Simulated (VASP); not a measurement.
A run of VASP 6.6.1 is set up as follows.

Contents of POSCAR:

```
ZnS
1.0
    0.0000000000      2.7218303751      2.7218303751
    2.7218303751      0.0000000000      2.7218303751
    2.7218303751      2.7218303751      0.0000000000
Zn S
1 1
Direct
    0.0000000000      0.0000000000      0.0000000000
    0.7500000000      0.7500000000      0.7500000000
```

The input INCAR.step1:

```
ALGO = Normal ; EDIFF = 1E-5
ENCUT = 400 ; GGA = PE
GGA_COMPAT = F ; ISIF = 2
ISMEAR = -1 ; LASPH = T
LREAL = F ; LWAVE = T
NBANDS = 16 ; NELM = 120
PREC = Accurate ; SIGMA = 0.01
```

The input INCAR.step2:

```
AEXX = 0.2 ; AGGAC = 0.81
AGGAX = 0.72 ; ALDAC = 0.19
ALGO = Normal ; EDIFF = 1E-6
ENCUT = 400 ; GGA = B3
GGA_COMPAT = F ; ISIF = 2
ISMEAR = -1 ; ISTART = 1
LASPH = T ; LCHARG = T
LELF = T ; LHFCALC = T
LREAL = F ; LVHAR = T
LWAVE = F ; NBANDS = 16
NELM = 120 ; PREC = Accurate
PRECFOCK = Normal ; SIGMA = 0.01
```

The input KPOINTS:

```
k-points
0
Gamma
  6 6 6
```

Potentials or basis: VASP PAW PBE potentials, release 64 (Zn, S).

Run with:

```bash
$ cat potpaw_PBE.64/Zn/POTCAR potpaw_PBE.64/S/POTCAR > POTCAR
$ cp INCAR.step1 INCAR
$ mpirun -np 1 vasp_std > vasp.out
$ cp INCAR.step2 INCAR
$ mpirun -np 1 vasp_std > vasp.out
```

Question: Estimate the pressure.

Answer: 1.3 GPa.

Question: Predict the band gap on the k mesh.

Answer: 3.52 eV.

Caveat: the PAW data sets were made with another functional, which shifts forces and pressure a little.

Run time: the B3LYP single point behind this (2 atoms in its input) took 40 min of wall time on one MPI rank of Intel Xeon 8259CL. The host was shared with other jobs, which can slow a run.
